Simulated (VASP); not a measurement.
# GaSb (R3m) in VASP: a series of runs, part 2 of 3

VASP 6.6.1. The steps go on from the part before.

## (3) Single point, PBE (epitaxial 111 strain +3.0%)

Input file INCAR:

```
SYSTEM = GaSb
PREC = Accurate
ENCUT = 520
EDIFF = 1E-7
ISMEAR = -1
SIGMA = 0.02
LREAL = .FALSE.
LASPH = .TRUE.
NELM = 100
ALGO = Normal
ISIF = 2
LWAVE = .FALSE.
LCHARG = .TRUE.
GGA = PE
LELF = .TRUE.
LVHAR = .TRUE.
NBANDS = 16
```

Input file KPOINTS:

```
Automatic mesh
0
G
  8 8 8
  0 0 0
```

Input file POSCAR:

```
GaSb
1.0
   -0.0879248255      3.0699303363      3.0699303363
    3.0699303363     -0.0879248255      3.0699303363
    3.0699303363      3.0699303363     -0.0879248255
Ga Sb
1 1
Direct
   -0.0019468789     -0.0019468789     -0.0019468789
    0.2519468789      0.2519468789      0.2519468789
```

Potentials or basis: VASP PAW PBE potentials, release 64 (Ga_d, Sb).

On the command line:

```sh
cat potpaw_PBE.64/Ga_d/POTCAR potpaw_PBE.64/Sb/POTCAR > POTCAR
mpirun -np 1 vasp_std > vasp.out
```

OUTCAR:

```text
SYSTEM = GaSb
   PREC = Accurate
   ENCUT = 520
   EDIFF = 1E-7
   ISMEAR = -1
   LREAL = .FALSE.
   LASPH = .TRUE.
   NELM = 100
   ISIF = 2
   GGA = PE

 ion  position               nearest neighbor table
   1  0.998  0.998  0.998-   2 2.66   2 2.71   2 2.71   2 2.71
   2  0.252  0.252  0.252-   1 2.66   1 2.71   1 2.71   1 2.71

  LATTYP: Found a trigonal (rhomboedric) cell.
 ALAT       =     4.3424273528
 COS(alpha) =     0.4711660960

  Lattice vectors:

 A1 = (  -0.0879248255,   3.0699303363,   3.0699303363)
 A2 = (   3.0699303363,  -0.0879248255,   3.0699303363)
 A3 = (   3.0699303363,   3.0699303363,  -0.0879248255)

Analysis of symmetry for initial positions (statically):
=====================================================================
 Subroutine PRICEL returns:
 Original cell was already a primitive cell.

 Routine SETGRP: Setting up the symmetry group for a
 trigonal (rhombohedral) supercell.

 Subroutine GETGRP returns: Found  6 space group operations
 (whereof  6 operations were pure point group operations)
 out of a pool of 12 trial point group operations.

The static configuration has the point symmetry C_3v.

Analysis of symmetry for dynamics (positions and initial velocities):
=====================================================================
 Subroutine PRICEL returns:
 Original cell was already a primitive cell.

 Routine SETGRP: Setting up the symmetry group for a
 trigonal (rhombohedral) supercell.

 Subroutine GETGRP returns: Found  6 space group operations
 (whereof  6 operations were pure point group operations)
 out of a pool of 12 trial point group operations.

The dynamic configuration has the point symmetry C_3v.

 Subroutine INISYM returns: Found  6 space group operations
 (whereof  6 operations are pure point group operations),
 and found     1 'primitive' translations

----------------------------------------------------------------------------------------

                                     Primitive cell

  volume of cell :      60.3502

  direct lattice vectors                    reciprocal lattice vectors
    -0.087924825  3.069930336  3.069930336    -0.156034962  0.160635673  0.160635673
     3.069930336 -0.087924825  3.069930336     0.160635673 -0.156034962  0.160635673
     3.069930336  3.069930336 -0.087924825     0.160635673  0.160635673 -0.156034962

  length of vectors
     4.342427353  4.342427353  4.342427353     0.275598528  0.275598528  0.275598528

  position of ions in fractional coordinates (direct lattice)
     0.998053121  0.998053121  0.998053121
     0.251946879  0.251946879  0.251946879

  ion indices of the primitive-cell ions
   primitive index   ion index
                 1           1
                 2           2

----------------------------------------------------------------------------------------

 KPOINTS: Automatic mesh

Automatic generation of k-mesh.
 Grid dimensions read from file:
 generate k-points for:    8    8    8

 Generating k-lattice:

  Cartesian coordinates                     Fractional coordinates (reciprocal lattice)
    -0.019504370  0.020079459  0.020079459     0.125000000 -0.000000000 -0.000000000
     0.020079459 -0.019504370  0.020079459    -0.000000000  0.125000000 -0.000000000
     0.020079459  0.020079459 -0.019504370    -0.000000000 -0.000000000  0.125000000

  Length of vectors
     0.034449816  0.034449816  0.034449816

  Shift w.r.t. Gamma in fractional coordinates (k-lattice)
     0.000000000  0.000000000  0.000000000

 Subroutine IBZKPT returns following result:
 ===========================================

 Found     65 irreducible k-points:

 Following reciprocal coordinates:
            Coordinates               Weight
  0.000000  0.000000  0.000000      1.000000
  0.125000  0.000000  0.000000      6.000000
  0.250000  0.000000  0.000000      6.000000
  0.375000 -0.000000 -0.000000      6.000000
  0.500000  0.000000  0.000000      3.000000
  0.125000  0.125000  0.000000      6.000000
[... 16 lines left out ...]
  0.250000  0.125000  0.125000      6.000000
  0.375000  0.125000  0.125000      6.000000
 [... further k-points ...]
   k-points           NKPTS =     65   k-points in BZ     NKDIM =     65   number of bands    NBANDS=     16
   number of dos      NEDOS =    301   number of ions     NIONS =      2
   total plane-waves  NPLWV =  32768
   dimension x,y,z NGX =    32 NGY =   32 NGZ =   32
   dimension x,y,z NGXF=    64 NGYF=   64 NGZF=   64
   ions per type =               1   1
   NGX,Y,Z   is equivalent  to a cutoff of  12.25, 12.25, 12.25 a.u.
   NGXF,Y,Z  is equivalent  to a cutoff of  24.50, 24.50, 24.50 a.u.
 SYSTEM =  GaSb
   PREC   = accura    normal or accurate (medium, high low for compatibility)
   ISTART =      0    job   : 0-new  1-cont  2-samecut
   ICHARG =      2    charge: 1-file 2-atom 10-const
   ISPIN  =      1    spin polarized calculation?
   LNONCOLLINEAR =      F non collinear calculations
   LSORBIT =      F    spin-orbit coupling
   LASPH  =      T    aspherical Exc in radial PAW
   ENCUT  =  520.0 eV  38.22 Ry    6.18 a.u.   8.07  8.07  8.07*2*pi/ulx,y,z
   NELM   =    100;   NELMIN=  2; NELMDL= -5     # of ELM steps
   EDIFF  = 0.1E-06   stopping-criterion for ELM
   LREAL  =      F    real-space projection
   EDIFFG = 0.1E-05   stopping-criterion for IOM
   NSW    =      0    number of steps for IOM
   IBRION =     -1    ionic relax: 0-MD 1-quasi-New 2-CG
   NFREE  =      0    steps in history (QN), initial steepest desc. (CG)
   ISIF   =      2    stress and relaxation
   ISYM   =      2    0-nonsym 1-usesym 2-fastsym
   POTIM  = 0.5000    time-step for ionic-motion
   TEBEG  =    0.0;   TEEND  =   0.0 temperature during run
   PSTRESS=    0.0 pullay stress
   NELECT =      18.0000    total number of electrons
   NUPDOWN=      -1.0000    fix difference up-down
   EMIN   =  10.00;   EMAX   =-10.00  energy-range for DOS
   EFERMI =   0.00;   METHOD = LEGACY
   ISMEAR =    -1;   SIGMA  =   0.02  broadening in eV -4-tet -1-fermi 0-gaus
   EFERMI_NEDOS =   21; number of points for ismear=-14 and -15
   IALGO  =     38    algorithm
   IMIX   =      4    mixing-type and parameters
     AMIX     =   0.40;   BMIX     =  1.00
     AMIX_MAG =   1.60;   BMIX_MAG =  1.00
  volume/ion in A,a.u.               =      30.18       203.63
  Fermi-wavevector in a.u.,A,eV,Ry     =   1.093804  2.066989 16.278102  1.196407
  Thomas-Fermi vector in A             =   2.230096
   LORBIT       =      0    0 simple, 1 ext, 2 COOP (PROOUT), +10 PAW based schemes
   GGA     = PE    functional components
   LHFCALC =     F    Hartree Fock is set to
   AEXX    =    0.0000 exact exchange contribution
   IVDW    =     0    specifies the selected vdW correction
   LEPSILON=     F    determine dielectric tensor
   LRPA    =     F    only Hartree local field effects (RPA)
 non-spin polarized calculation
  energy-cutoff  :      520.00
  volume of cell :       60.35
 maximum number of plane-waves:      1638
   NGX = 17   NGY = 17   NGZ = 17

 number of electron      18.0000008 magnetization

 Free energy of the ion-electron system (eV)
  ---------------------------------------------------
  ext. energy  EPLUGINS =         0.00000000
  ---------------------------------------------------
  free energy    TOTEN  =        -7.35087358 eV

  energy without entropy =       -7.35064993  energy(sigma->0) =       -7.35076175

 E-fermi :   4.3050     XC(G=0):  -8.8616

 val. band max:        4.2971471012   @ k =   0.5000   0.5000   0.5000
 cond. band min:       4.4198744160   @ k =   0.3750   0.3750   0.3750
 fundamental gap:      0.1227273148
 Fermi energy:         4.3050007724

 k-point     1 :       0.0000    0.0000    0.0000
  band No.  band energies     occupation
      1     -10.5926      2.00000
      2     -10.5923      2.00000
      3     -10.5923      2.00000
      4     -10.5504      2.00000
      5     -10.5504      2.00000
      6      -6.7745      2.00000
[... 8 lines left out ...]
     15      12.8475      0.00000
     16      12.8475      0.00000
[... 419 lines left out ...]
 k-point    24 :       0.3750    0.1250    0.1250
  band No.  band energies     occupation
      1     -10.6091      2.00000
      2     -10.5855      2.00000
      3     -10.5845      2.00000
      4     -10.5523      2.00000
      5     -10.5494      2.00000
      6      -5.8834      2.00000
[... 8 lines left out ...]
     15      12.4979      0.00000
     16      13.6008      0.00000

 [... further k-points ...]

------------------------ aborting loop because EDIFF is reached ----------------------------------------

  FORCE on cell =-STRESS in cart. coord.  units (eV):
  Direction    XX          YY          ZZ          XY          YZ          ZX
  --------------------------------------------------------------------------------------
  -------------------------------------------------------------------------------------
  Total       -0.0598582     -0.0598582     -0.0598582      0.3741560      0.3741560      0.3741560
  in kB       -1.5891162     -1.5891162     -1.5891162      9.9330946      9.9330946      9.9330946
  external PRESSURE =      -1.5891162 kB  Pullay stress =       0.0000000 kB

 VOLUME and BASIS-vectors are now :
 -----------------------------------------------------------------------------
  energy-cutoff  :      520.00
  volume of cell :       60.35
      direct lattice vectors                 reciprocal lattice vectors
    -0.087924825  3.069930336  3.069930336    -0.156034962  0.160635673  0.160635673
     3.069930336 -0.087924825  3.069930336     0.160635673 -0.156034962  0.160635673
     3.069930336  3.069930336 -0.087924825     0.160635673  0.160635673 -0.156034962

 POSITION                                       TOTAL-FORCE (eV/Angst)
 -----------------------------------------------------------------------------------
      6.04015      6.04015      6.04015        -0.018122     -0.018122     -0.018122
      1.52477      1.52477      1.52477         0.018122      0.018122      0.018122
 -----------------------------------------------------------------------------------
    total drift:                               -0.000171     -0.000171     -0.000170

  FREE ENERGIE OF THE ION-ELECTRON SYSTEM (eV)
  ---------------------------------------------------
  free  energy   TOTEN  =        -7.3508735761 eV

  energy  without entropy=       -7.3506499301  energy(sigma->0) =       -7.35076175
```

OSZICAR:

```text
N       E                     dE             d eps       ncg     rms          rms(c)
DAV:   1     0.811207521843E+02    0.81121E+02   -0.85027E+03  2112   0.135E+03
DAV:   2    -0.108679570794E+01   -0.82208E+02   -0.78826E+02  2464   0.294E+02
DAV:   3    -0.728575597573E+01   -0.61990E+01   -0.61858E+01  2472   0.644E+01
DAV:   4    -0.739699840769E+01   -0.11124E+00   -0.11123E+00  2648   0.963E+00
DAV:   5    -0.739967700852E+01   -0.26786E-02   -0.26786E-02  2608   0.131E+00    0.297E+00
DAV:   6    -0.736005654091E+01    0.39620E-01   -0.62739E-02  2976   0.377E+00    0.177E+00
DAV:   7    -0.734936717716E+01    0.10689E-01   -0.35296E-02  2424   0.148E+00    0.344E-01
DAV:   8    -0.735032483246E+01   -0.95766E-03   -0.45639E-03  2696   0.740E-01    0.760E-02
DAV:   9    -0.735078832338E+01   -0.46349E-03   -0.61756E-04  2448   0.203E-01    0.305E-02
DAV:  10    -0.735085587754E+01   -0.67554E-04   -0.64806E-05  2600   0.453E-02    0.867E-03
DAV:  11    -0.735087261622E+01   -0.16739E-04   -0.23606E-05  2456   0.329E-02    0.557E-03
DAV:  12    -0.735087373837E+01   -0.11222E-05   -0.20034E-06  2656   0.936E-03    0.842E-04
DAV:  13    -0.735087350828E+01    0.23009E-06   -0.10645E-07  2072   0.270E-03    0.460E-04
DAV:  14    -0.735087357615E+01   -0.67871E-07   -0.25249E-08  1944   0.143E-03
   1 F= -.73508736E+01 E0= -.73507618E+01  d E =-.223646E-03
```

stdout:

```text
POSCAR found type information on POSCAR GaSb
 POSCAR found :  2 types and       2 ions
 scaLAPACK will be used
 LDA part: xc-table for (Slater+PW92), standard interpolation
 POSCAR, INCAR and KPOINTS ok, starting setup
 FFT: planning ... GRIDC
 FFT: planning ... GRID_SOFT
 FFT: planning ... GRID
 WAVECAR not read
 entering main loop
```

Run time: 74 s. Hardware: 1 thread of Intel Xeon 8259CL, shared host; peak memory 0.22 GiB.

Results:

```
Free energy            : -7.3509 eV
Pressure               : -0.2 GPa
Largest force          : 0.031 eV/Å
Band gap on the k mesh : 0.04 eV (least direct gap 0.29 eV)
```

Forces in eV/Å, atoms in the order of the input:
```
Ga  -0.018 -0.018 -0.018
Sb   0.018  0.018  0.018
```

Caveat: the cell differs from its parent crystal (epitaxial 111 strain +3.0%); the smearing spreads over this small gap; semilocal functionals underestimate gaps, and a narrow one can read as zero; spin-orbit coupling is left out, which moves the levels of the heavy elements.

## (4) Single point, r2SCAN (epitaxial 111 strain -3.0%)

Input file POSCAR:

```
GaSb
1.0
    0.0895588749      3.0634613089      3.0634613089
    3.0634613089      0.0895588749      3.0634613089
    3.0634613089      3.0634613089      0.0895588749
Ga Sb
1 1
Direct
    0.0020720402      0.0020720402      0.0020720402
    0.2479279598      0.2479279598      0.2479279598
```

Input file INCAR.step1:

```
SYSTEM = GaSb
ALGO = Normal
EDIFF = 1E-4
ENCUT = 520
GGA = PE
ISMEAR = -1
LASPH = .True.
LCHARG = .False.
LREAL = .False.
LWAVE = .True.
NBANDS = 16
NELM = 60
PREC = Accurate
SIGMA = 0.02
```

Input file INCAR.step2:

```
SYSTEM = GaSb
ALGO = Normal
EDIFF = 1E-7
ENCUT = 520
ISIF = 2
ISMEAR = -1
ISTART = 1
LASPH = .True.
LCHARG = .True.
LELF = .True.
LMIXTAU = .True.
LREAL = .False.
LVHAR = .True.
LWAVE = .False.
METAGGA = R2SCAN
NBANDS = 16
NELM = 60
PREC = Accurate
SIGMA = 0.02
```

Input file KPOINTS:

```
k-points
0
Gamma
  8 8 8
  0 0 0
```

Potentials or basis: VASP PAW PBE potentials, release 64 (Ga_d, Sb).

On the command line:

```sh
cat potpaw_PBE.64/Ga_d/POTCAR potpaw_PBE.64/Sb/POTCAR > POTCAR
cp INCAR.step1 INCAR
mpirun -np 1 vasp_std > vasp.out
cp INCAR.step2 INCAR
mpirun -np 1 vasp_std > vasp.out
```

OUTCAR:

```text
SYSTEM = GaSb
   EDIFF = 1E-7
   ENCUT = 520
   ISIF = 2
   ISMEAR = -1
   ISTART = 1
   LASPH = .True.
   LREAL = .False.
   METAGGA = R2SCAN
   NELM = 60
   PREC = Accurate

 ion  position               nearest neighbor table
   1  0.002  0.002  0.002-   2 2.60   2 2.60   2 2.60   2 2.65
   2  0.248  0.248  0.248-   1 2.60   1 2.60   1 2.60   1 2.65

  LATTYP: Found a trigonal (rhomboedric) cell.
 ALAT       =     4.3333141098
 COS(alpha) =     0.5290084769

  Lattice vectors:

 A1 = (   0.0895588749,   3.0634613089,   3.0634613089)
 A2 = (   3.0634613089,   0.0895588749,   3.0634613089)
 A3 = (   3.0634613089,   3.0634613089,   0.0895588749)

Analysis of symmetry for initial positions (statically):
=====================================================================
 Subroutine PRICEL returns:
 Original cell was already a primitive cell.

 Routine SETGRP: Setting up the symmetry group for a
 trigonal (rhombohedral) supercell.

 Subroutine GETGRP returns: Found  6 space group operations
 (whereof  6 operations were pure point group operations)
 out of a pool of 12 trial point group operations.

The static configuration has the point symmetry C_3v.

Analysis of symmetry for dynamics (positions and initial velocities):
[... 159 lines left out ...]

 val. band max:        5.2554525601   @ k =   0.0000   0.0000   0.0000
 cond. band min:       5.7343481735   @ k =   0.5000  -0.0000  -0.0000
 fundamental gap:      0.4788956134
 Fermi energy:         5.4906232633

 k-point     1 :       0.0000    0.0000    0.0000
  band No.  band energies     occupation
      1     -10.4678      2.00000
      2     -10.4678      2.00000
      3     -10.4676      2.00000
      4     -10.4041      2.00000
      5     -10.4041      2.00000
      6      -7.1165      2.00000
[... 433 lines left out ...]
      3     -10.4549      2.00000
      4     -10.4050      2.00000
      5     -10.4048      2.00000
      6      -6.0662      2.00000
[... 8 lines left out ...]
     15      13.4310      0.00000
     16      14.7778      0.00000

 [... further k-points ...]

------------------------ aborting loop because EDIFF is reached ----------------------------------------

  FORCE on cell =-STRESS in cart. coord.  units (eV):
  Direction    XX          YY          ZZ          XY          YZ          ZX
  --------------------------------------------------------------------------------------
  -------------------------------------------------------------------------------------
  Total        1.0185217      1.0185217      1.0185217     -0.4900087     -0.4900087     -0.4900087
  in kB       29.6812904     29.6812904     29.6812904    -14.2796091    -14.2796091    -14.2796091
  external PRESSURE =      29.6812904 kB  Pullay stress =       0.0000000 kB

 VOLUME and BASIS-vectors are now :
 -----------------------------------------------------------------------------
  energy-cutoff  :      520.00
  volume of cell :       54.98
      direct lattice vectors                 reciprocal lattice vectors
     0.089558875  3.063461309  3.063461309    -0.170551440  0.165707070  0.165707070
     3.063461309  0.089558875  3.063461309     0.165707070 -0.170551440  0.165707070
     3.063461309  3.063461309  0.089558875     0.165707070  0.165707070 -0.170551440

 POSITION                                       TOTAL-FORCE (eV/Angst)
 -----------------------------------------------------------------------------------
      0.01288      0.01288      0.01288         0.006145      0.006145      0.006145
      1.54124      1.54124      1.54124        -0.006145     -0.006145     -0.006145
 -----------------------------------------------------------------------------------
    total drift:                                0.001501      0.001501      0.001501

  FREE ENERGIE OF THE ION-ELECTRON SYSTEM (eV)
  ---------------------------------------------------
  free  energy   TOTEN  =       -37.5552837925 eV

  energy  without entropy=      -37.5552837607  energy(sigma->0) =      -37.55528378
```

Run time: 2.8 min. Hardware: 1 thread of Intel Xeon 8259CL, shared host; peak memory 0.23 GiB.

Results:

- Free energy: -37.5553 eV
- Pressure: 3.0 GPa
- Largest force: 0.011 eV/Å
- Band gap on the k mesh: 0.48 eV (least direct gap 0.54 eV)

Forces in eV/Å, atoms in the order of the input:
```
Ga   0.006  0.006  0.006
Sb  -0.006 -0.006 -0.006
```

Stress tensor (GPa, compression positive):
```
 2.97 -1.43 -1.43
-1.43  2.97 -1.43
-1.43 -1.43  2.97
```

Caveat: the cell differs from its parent crystal (epitaxial 111 strain -3.0%); semilocal functionals underestimate gaps, and a narrow one can read as zero; the PAW data sets were made with another functional, which shifts forces and pressure a little; spin-orbit coupling is left out, which moves the levels of the heavy elements. A k mesh can miss the band edges.

(Part 2 of 3 ends here.)

The gap in the log of VASP goes by the Fermi energy; the results here count the filled bands.